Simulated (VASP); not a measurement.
A run of VASP 6.6.1:

INCAR

```
ALGO = Normal ; EDIFF = 1E-6
ENCUT = 500 ; GGA = PE
GGA_COMPAT = F ; ISIF = 2
ISMEAR = 0 ; LASPH = T
LCHARG = F ; LREAL = F
LWAVE = F ; NBANDS = 47
NELM = 120 ; PREC = Accurate
SIGMA = 0.2
```

File KPOINTS:

```
k-points
0
Gamma
  4 4 4
```

File POSCAR:

```
ScGa5
1.0
    0.0000000000      3.8229786784      3.8229786784
    3.8229786784      0.0000000000      3.8229786784
    3.8229786784      3.8229786784      0.0000000000
Sc Ga
1 5
Direct
    0.5000000000      0.5000000000      0.5000000000
    0.8753957423      0.8753957423      0.8753957423
    0.8753957423      0.8753957423      0.3738127730
    0.8753957423      0.3738127730      0.8753957423
    0.3738127730      0.8753957423      0.8753957423
    0.2500000000      0.2500000000      0.2500000000
```

Potentials or basis: VASP PAW PBE potentials, release 64 (Sc_sv, Ga_d).

Command:

```bash
$ cat potpaw_PBE.64/Sc_sv/POTCAR potpaw_PBE.64/Ga_d/POTCAR > POTCAR
$ mpirun -np 1 vasp_std > vasp.out
```

Hardware: 1 thread of Intel(R) Xeon(R) Processor (Emerald Rapids), with other jobs on the host.

How long does it take, and how much memory?

Wall time 64 s on 1 thread of Intel(R) Xeon(R) Processor (Emerald Rapids), on a shared host, peak memory 0.24 GiB. Counts: scf iterations 14, k points 8.
